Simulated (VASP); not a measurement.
# Zr3MoS2 (an interface model) in VASP: further runs

The runs below take Zr3MoS2 (an interface model) through single point, with PBEsol+D3(BJ).

Program: VASP 6.6.1. These are calculated values, not measurements. Logs are shortened: lines on timing, memory, paths and dates and some standing lists are left out, and cuts for length are marked.

**1. The cell of the first run**

The cell holds layers of an interface, 6 atoms: a = 3.140 Å, b = 3.140 Å, c = 25.050 Å, α = 90.00°, β = 90.00°, γ = 120.00°.

**2. Single point, PBEsol+D3(BJ)**

The input, INCAR:

```
PREC     = Accurate       # precision mode
ENCUT    = 400            # plane-wave cutoff, eV
EDIFF    = 1E-6           # SCF threshold, eV
ISMEAR   = 1              # smearing method
SIGMA    = 0.1            # smearing width, eV
LREAL    = False          # projectors in reciprocal space
LASPH    = True           # aspherical terms in the spheres
NELM     = 120            # most SCF steps
ALGO     = Normal         # electronic algorithm
ISIF     = 2              # what is computed and relaxed
LWAVE    = False          # write WAVECAR
LCHARG   = True           # write CHGCAR
LDIPOL   = True         
IDIPOL   = 3            
DIPOL    = 0.5 0.5 0.513
GGA      = PS             # functional
IVDW     = 12             # dispersion correction
LELF     = True           # ELF
LVHAR    = True         
LVACPOTAV= True         
NBANDS   = 40             # bands
GGA_COMPAT= False        
NELMDL   = -8
```

The input, KPOINTS:

```
regular mesh
0
Gamma
  8 8 1
```

The input, POSCAR:

```
Zr3MoS2
1.0
    1.5699717929      2.7192709118      0.0000000000
   -3.1399435859      0.0000000000      0.0000000000
    0.0000000000      0.0000000000     25.0498156220
Zr S Mo
3 2 1
Direct
    0.3333333333      0.6666666667      0.2794431746
    0.6666666667      0.3333333333      0.3771193900
    0.3333333333      0.6666666667      0.4799369556
    0.3333333333      0.6666666667      0.5837212191
    0.3333333333      0.6666666667      0.7092023202
    1.0000000000      0.0000000000      0.6473739057
```

Potentials or basis: VASP PAW PBE potentials, release 64 (Zr_sv, S, Mo_sv).

Launch:

```sh
$ cat potpaw_PBE.64/Zr_sv/POTCAR potpaw_PBE.64/S/POTCAR potpaw_PBE.64/Mo_sv/POTCAR > POTCAR
$ mpirun -np 1 vasp_std > vasp.out
```

OUTCAR:

```text
PREC = Accurate
   ENCUT = 400
   EDIFF = 1E-6
   ISMEAR = 1
   LREAL = False
   LASPH = True
   NELM = 120
   ISIF = 2
   GGA = PS
   IVDW = 12
   NELMDL = -8
 IVDW          = 12

 ion  position               nearest neighbor table
   1  0.333  0.667  0.279-   2 3.05   2 3.05   2 3.05
   2  0.667  0.333  0.377-   1 3.05   1 3.05   1 3.05   3 3.15   3 3.15   3 3.15
   3  0.333  0.667  0.480-   4 2.60   2 3.15   2 3.15   2 3.15
   4  0.333  0.667  0.584-   6 2.41   6 2.41   6 2.41   3 2.60
   5  0.333  0.667  0.709-   6 2.38   6 2.38   6 2.38
   6  0.000  0.000  0.647-   5 2.38   5 2.38   5 2.38   4 2.41   4 2.41   4 2.41

  LATTYP: Found a hexagonal cell.
 ALAT       =     3.1399435858
 C/A-ratio  =     7.9777916186

  Lattice vectors:

 A1 = (   1.5699717929,   2.7192709118,   0.0000000000)
 A2 = (  -3.1399435859,   0.0000000000,   0.0000000000)
 A3 = (   0.0000000000,   0.0000000000,  25.0498156220)

Analysis of symmetry for initial positions (statically):
=====================================================================
 Subroutine PRICEL returns:
 Original cell was already a primitive cell.

 Routine SETGRP: Setting up the symmetry group for a
 hexagonal supercell.

 Subroutine GETGRP returns: Found  6 space group operations
 (whereof  6 operations were pure point group operations)
 out of a pool of 24 trial point group operations.

The static configuration has the point symmetry C_3v.

Analysis of symmetry for dynamics (positions and initial velocities):
=====================================================================
 Subroutine PRICEL returns:
 Original cell was already a primitive cell.

 Routine SETGRP: Setting up the symmetry group for a
 hexagonal supercell.

 Subroutine GETGRP returns: Found  6 space group operations
 (whereof  6 operations were pure point group operations)
 out of a pool of 24 trial point group operations.

The dynamic configuration has the point symmetry C_3v.

 Subroutine INISYM returns: Found  6 space group operations
 (whereof  6 operations are pure point group operations),
 and found     1 'primitive' translations

----------------------------------------------------------------------------------------

                                     Primitive cell

  volume of cell :     213.8843

  direct lattice vectors                    reciprocal lattice vectors
     1.569971793  2.719270912  0.000000000     0.000000000  0.367745632  0.000000000
[... 87 lines left out ...]
   POTIM  = 0.5000    time-step for ionic-motion
   TEBEG  =    0.0;   TEEND  =   0.0 temperature during run
   PSTRESS=    0.0 pullay stress
   NELECT =      62.0000    total number of electrons
   NUPDOWN=      -1.0000    fix difference up-down
   EMIN   =  10.00;   EMAX   =-10.00  energy-range for DOS
   EFERMI =   0.00;   METHOD = LEGACY
   ISMEAR =     1;   SIGMA  =   0.10  broadening in eV -4-tet -1-fermi 0-gaus
   EFERMI_NEDOS =   21; number of points for ismear=-14 and -15
   IALGO  =     38    algorithm
   IMIX   =      4    mixing-type and parameters
     AMIX     =   0.40;   BMIX     =  1.00
     AMIX_MAG =   1.60;   BMIX_MAG =  1.00
  volume/ion in A,a.u.               =      35.65       240.56
  Fermi-wavevector in a.u.,A,eV,Ry     =   1.083459  2.047440 15.971650  1.173883
  Thomas-Fermi vector in A             =   2.219525
   LORBIT       =      0    0 simple, 1 ext, 2 COOP (PROOUT), +10 PAW based schemes
   GGA     = PS    functional components
   LHFCALC =     F    Hartree Fock is set to
   AEXX    =    0.0000 exact exchange contribution
   IVDW    =    12    specifies the selected vdW correction
   LEPSILON=     F    determine dielectric tensor
   LRPA    =     F    only Hartree local field effects (RPA)
 non-spin polarized calculation
 Methfessel and Paxton  Order N= 1 SIGMA  =   0.10
  energy-cutoff  :      400.00
  volume of cell :      213.88
 maximum number of plane-waves:      3911
   NGX = 11   NGY = 11   NGZ = 81

 dipolmoment           0.000000      0.000000     -0.003055 electrons x Angstroem

 number of electron      62.0000001 magnetization

 dipolmoment           0.000000      0.000000      0.019349 electrons x Angstroem

 Free energy of the ion-electron system (eV)
  ---------------------------------------------------
  ext. energy  EPLUGINS =         0.00000000
  ---------------------------------------------------
  free energy    TOTEN  =       -49.53295788 eV

  energy without entropy =      -49.53458792  energy(sigma->0) =      -49.53350123

 E-fermi :   2.8892     XC(G=0):  -6.7924

 val. band max:        2.8629379464   @ k =   0.5000   0.0000   0.0000
 cond. band min:       2.9088332514   @ k =   0.0000   0.0000   0.0000
 fundamental gap:      0.0458953050
 Fermi energy:         2.8892198508

 k-point     1 :       0.0000    0.0000    0.0000
  band No.  band energies     occupation
      1     -58.9052      2.00000
      2     -45.6760      2.00000
      3     -45.5673      2.00000
      4     -45.2283      2.00000
      5     -33.1058      2.00000
      6     -32.8728      2.00000
[... 419 lines left out ...]
     39       5.3853      0.00000
     40       6.4380      0.00000

------------------------ aborting loop because EDIFF is reached ----------------------------------------

 Edisp (eV)   -2.44651

 E8    (eV) :    -1.7214

  FORCE on cell =-STRESS in cart. coord.  units (eV):
  Direction    XX          YY          ZZ          XY          YZ          ZX
  --------------------------------------------------------------------------------------
  -------------------------------------------------------------------------------------
  Total      -3.14595    -3.14595    -0.19026     0.00000     0.00000     0.00000
  in kB     -23.56585   -23.56585    -1.42522     0.00000     0.00000     0.00000
  external pressure =      -16.19 kB  Pullay stress =        0.00 kB

 VOLUME and BASIS-vectors are now :
 -----------------------------------------------------------------------------
  energy-cutoff  :      400.00
  volume of cell :      213.88
      direct lattice vectors                 reciprocal lattice vectors
     1.569971793  2.719270912  0.000000000     0.000000000  0.367745632  0.000000000
    -3.139943586  0.000000000  0.000000000    -0.318477059  0.183872816  0.000000000
     0.000000000  0.000000000 25.049815622     0.000000000  0.000000000  0.039920454

 POSITION                                       TOTAL-FORCE (eV/Angst)
 -----------------------------------------------------------------------------------
     -1.56997      0.90642      7.00000        -0.000000     -0.000000     -0.008562
      0.00000      1.81285      9.44677        -0.000000     -0.000000      0.020402
     -1.56997      0.90642     12.02233         0.000000      0.000000     -0.025038
     -1.56997      0.90642     14.62211        -0.000000     -0.000000     -0.004300
     -1.56997      0.90642     17.76539         0.000000      0.000000      0.011907
      0.00000      0.00000     16.21660        -0.000000     -0.000000      0.005591
 -----------------------------------------------------------------------------------
    total drift:                                0.000000     -0.000000      0.001071

  FREE ENERGIE OF THE ION-ELECTRON SYSTEM (eV)
  ---------------------------------------------------
  free  energy   TOTEN  =       -51.9794705683 eV

  energy  without entropy=      -51.9811006161  energy(sigma->0) =      -51.98001392

 vacuum level on the upper side and lower side of the slab         7.714         7.302
```

Run time: 3.6 min. Hardware: 1 thread of Intel Xeon (Emerald Rapids), shared host; peak memory 0.28 GiB.

What came out:

| Quantity | Value |
| --- | --- |
| Free energy | -51.9795 eV |
| Largest force | 0.025 eV/Å |
| Band gap on the k mesh | zero (bands 31 and 32 overlap by 1.16 eV) |
| Dispersion energy per atom | -0.408 eV |

Forces on the atoms (eV/Å):
```
Zr   0.000  0.000 -0.009
Zr   0.000  0.000  0.020
Zr   0.000  0.000 -0.025
S    0.000  0.000 -0.004
S    0.000  0.000  0.012
Mo   0.000  0.000  0.006
```

Caveat: the PAW data sets were made with another functional, which shifts forces and pressure a little.

**3. Single point, PBEsol+D3(BJ)**

The input, INCAR:

```
PREC = Accurate ; ENCUT = 400
EDIFF = 1E-6 ; ISMEAR = 1
SIGMA = 0.1 ; LREAL = False
LASPH = True ; NELM = 120
ALGO = Normal ; ISIF = 2
LWAVE = False ; LCHARG = False
LDIPOL = True ; IDIPOL = 3
DIPOL = 0.5 0.5 0.513 ; GGA = PS
IVDW = 12 ; NBANDS = 40
GGA_COMPAT = False ; NELMDL = -8
```

The input, KPOINTS:

```
Automatic mesh
0
Gamma
  12 12 1
```

The input, POSCAR:

```
Zr3MoS2
1.0
    1.5699717929      2.7192709118      0.0000000000
   -3.1399435859      0.0000000000      0.0000000000
    0.0000000000      0.0000000000     25.0498156220
Zr S Mo
3 2 1
Direct
    0.3333333333      0.6666666667      0.2794431746
    0.6666666667      0.3333333333      0.3774079413
    0.3333333333      0.6666666667      0.4805482113
    0.3333333333      0.6666666667      0.5841548546
    0.3333333333      0.6666666667      0.7096862095
    1.0000000000      0.0000000000      0.6478515538
```

Potentials or basis: VASP PAW PBE potentials, release 64 (Zr_sv, S, Mo_sv).

Launch:

```sh
$ cat potpaw_PBE.64/Zr_sv/POTCAR potpaw_PBE.64/S/POTCAR potpaw_PBE.64/Mo_sv/POTCAR > POTCAR
$ mpirun -np 1 vasp_std > vasp.out
```

OUTCAR:

```text
PREC = Accurate
   ENCUT = 400
   EDIFF = 1E-6
   ISMEAR = 1
   LREAL = False
   LASPH = True
   NELM = 120
   ISIF = 2
   GGA = PS
   IVDW = 12
   NELMDL = -8
 IVDW          = 12

 ion  position               nearest neighbor table
   1  0.333  0.667  0.279-   2 3.05   2 3.05   2 3.05
   2  0.667  0.333  0.377-   1 3.05   1 3.05   1 3.05   3 3.16   3 3.16   3 3.16
   3  0.333  0.667  0.481-   4 2.60   2 3.16   2 3.16   2 3.16
   4  0.333  0.667  0.584-   6 2.42   6 2.42   6 2.42   3 2.60
   5  0.333  0.667  0.710-   6 2.38   6 2.38   6 2.38
   6  0.000  0.000  0.648-   5 2.38   5 2.38   5 2.38   4 2.42   4 2.42   4 2.42

  LATTYP: Found a hexagonal cell.
 ALAT       =     3.1399435858
 C/A-ratio  =     7.9777916186

[... 1022 lines left out ...]
  Total      -3.48485    -3.48485    -0.22506     0.00000     0.00000     0.00000
  in kB     -26.10456   -26.10456    -1.68591     0.00000     0.00000     0.00000
  external pressure =      -17.97 kB  Pullay stress =        0.00 kB

 VOLUME and BASIS-vectors are now :
 -----------------------------------------------------------------------------
  energy-cutoff  :      400.00
  volume of cell :      213.88
      direct lattice vectors                 reciprocal lattice vectors
     1.569971793  2.719270912  0.000000000     0.000000000  0.367745632  0.000000000
    -3.139943586  0.000000000  0.000000000    -0.318477059  0.183872816  0.000000000
     0.000000000  0.000000000 25.049815622     0.000000000  0.000000000  0.039920454

 POSITION                                       TOTAL-FORCE (eV/Angst)
 -----------------------------------------------------------------------------------
     -1.56997      0.90642      7.00000        -0.000000      0.000000      0.007350
      0.00000      1.81285      9.45400         0.000000      0.000000      0.002277
     -1.56997      0.90642     12.03764        -0.000000     -0.000000     -0.029871
     -1.56997      0.90642     14.63297         0.000000      0.000000     -0.002461
     -1.56997      0.90642     17.77751         0.000000      0.000000      0.001865
      0.00000      0.00000     16.22856         0.000000      0.000000      0.020840
 -----------------------------------------------------------------------------------
    total drift:                                0.000000     -0.000000      0.000088

  FREE ENERGIE OF THE ION-ELECTRON SYSTEM (eV)
  ---------------------------------------------------
  free  energy   TOTEN  =       -51.9888693558 eV

  energy  without entropy=      -51.9908586716  energy(sigma->0) =      -51.98953246

 vacuum level on the upper side and lower side of the slab         7.467         7.033
```

stdout:

```text
POSCAR found type information on POSCAR ZrS Mo
 POSCAR found :  3 types and       6 ions
 scaLAPACK will be used
 -----------------------------------------------------------------------------
|                                                                             |
|                                                                             |
|     You enforced a specific xc type in the INCAR file but a different       |
|     I HOPE YOU KNOW WHAT YOU ARE DOING!                                     |
|                                                                             |
 -----------------------------------------------------------------------------

 LDA part: xc-table for (Slater+PW92), standard interpolation
 POSCAR, INCAR and KPOINTS ok, starting setup
 FFT: planning ... GRIDC
 FFT: planning ... GRID_SOFT
 FFT: planning ... GRID
 WAVECAR not read
 entering main loop
```

It took 5.1 min on 1 thread of Intel Xeon 8481C, shared host; peak memory 0.32 GiB.

Results:

- Free energy: -51.9889 eV
- Largest force: 0.030 eV/Å
- Band gap on the k mesh: zero (bands 31 and 32 overlap by 1.25 eV)
- Dispersion energy per atom: -0.407 eV

Forces on the atoms (eV/Å):
```
Zr   0.000  0.000  0.007
Zr   0.000  0.000  0.002
Zr   0.000  0.000 -0.030
S    0.000  0.000 -0.002
S    0.000  0.000  0.002
Mo   0.000  0.000  0.021
```

Caveat: the PAW data sets were made with another functional, which shifts forces and pressure a little.

The gap in the log of VASP goes by the Fermi energy; the results here count the filled bands.